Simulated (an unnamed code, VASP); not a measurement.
Two plane-wave programs on NaCaLaS3O12

```
Na Ca La S O
1.0
     4.67428    2.69870    8.33585
    -4.67428    2.69870    8.33585
     0.00000   -5.39739    8.33585
Na Ca La S O
2 2 2 6 24
Direct
  0.50424 0.50424 0.50424
  0.00424 0.00424 0.00424
  0.65024 0.65024 0.65024
  0.15024 0.15024 0.15024
  0.35048 0.35048 0.35048
  0.85048 0.85048 0.85048
  0.04341 0.44871 0.75518
  0.75518 0.04341 0.44871
  0.44871 0.75518 0.04341
  0.25518 0.94871 0.54341
  0.54341 0.25518 0.94871
  0.94871 0.54341 0.25518
  0.89735 0.48481 0.72196
  0.72196 0.89735 0.48481
  0.48481 0.72196 0.89735
  0.22196 0.98481 0.39735
  0.39735 0.22196 0.98481
  0.98481 0.39735 0.22196
  0.09764 0.51449 0.28246
  0.28246 0.09764 0.51449
  0.51449 0.28246 0.09764
  0.78246 0.01449 0.59764
  0.59764 0.78246 0.01449
  0.01449 0.59764 0.78246
  0.78824 0.56583 0.40847
  0.40847 0.78824 0.56583
  0.56583 0.40847 0.78824
  0.90847 0.06583 0.28824
  0.28824 0.90847 0.06583
  0.06583 0.28824 0.90847
  0.20778 0.42845 0.60026
  0.60026 0.20778 0.42845
  0.42845 0.60026 0.20778
  0.10026 0.92845 0.70778
  0.70778 0.10026 0.92845
  0.92845 0.70778 0.10026
```

Alike in both runs: task electric field gradients; functional r2SCAN; k mesh 3 × 3 × 3; occupations fermi-dirac, width 0.02 eV; no spin polarisation.

|  | VASP | unnamed code |
| --- | --- | --- |
| version | VASP 6.6.1 | unnamed code |
| potentials or method | VASP PAW PBE potentials, release 64 (Na_pv, Ca_sv, La, S, O) | plane-wave PAW, scalar-relativistic |
| plane-wave cutoff (eV) | 520 | 500 |
| valence electrons in the cell | 236 | 240 |

The unnamed code gave:

```
gap on the k mesh at the Fermi level (eV)                     : 5.60
pressure (GPa)                                                : -1.8
traceless stress, the component that is largest in VASP (GPa) : 0.10
rms of the force components (eV/Å)                            : 0.219
size of Vzz on the site where it differs most (V/Å²)          : 13.4
```

Q: What did VASP give for the same quantities?

A: gap on the k mesh at the Fermi level (eV): 5.68; pressure (GPa): -2.6; traceless stress, the component that is largest in VASP (GPa): 0.03; rms of the force components (eV/Å): 0.303; size of Vzz on the site where it differs most (V/Å²): 15.2.

VASP's potentials were made for PBE, not for r2SCAN. Atom by atom the forces differ by 0.094 eV/Å (rms over components). VASP's potentials hold 236 valence electrons a cell and the unnamed code's 240, so a difference there can come from the potentials and not from the codes.

Neither program's run includes spin-orbit coupling.

Cost of the runs:

|  | VASP | unnamed code |
| --- | --- | --- |
| wall time | not given | 8.1 min |
| run on | 1 MPI rank | 1 thread |
| processor | AMD EPYC 7R13 (Zen 3) | Arm Neoverse N1 |
| GPUs | 1 NVIDIA H100 GPU | none |
| launch command | `mpirun -np 1 vasp_std > vasp.out` | `dft run input.yaml --threads 1 --pin off --max-ram 2560MiB --backend cpu --events-out ev --progress --plain --runs-dir out` |

Each run was timed once on a host shared with other jobs, which can slow it. A run may also have computed things that aren't shown. The unnamed code was a development build. These times show the scale of the cost.
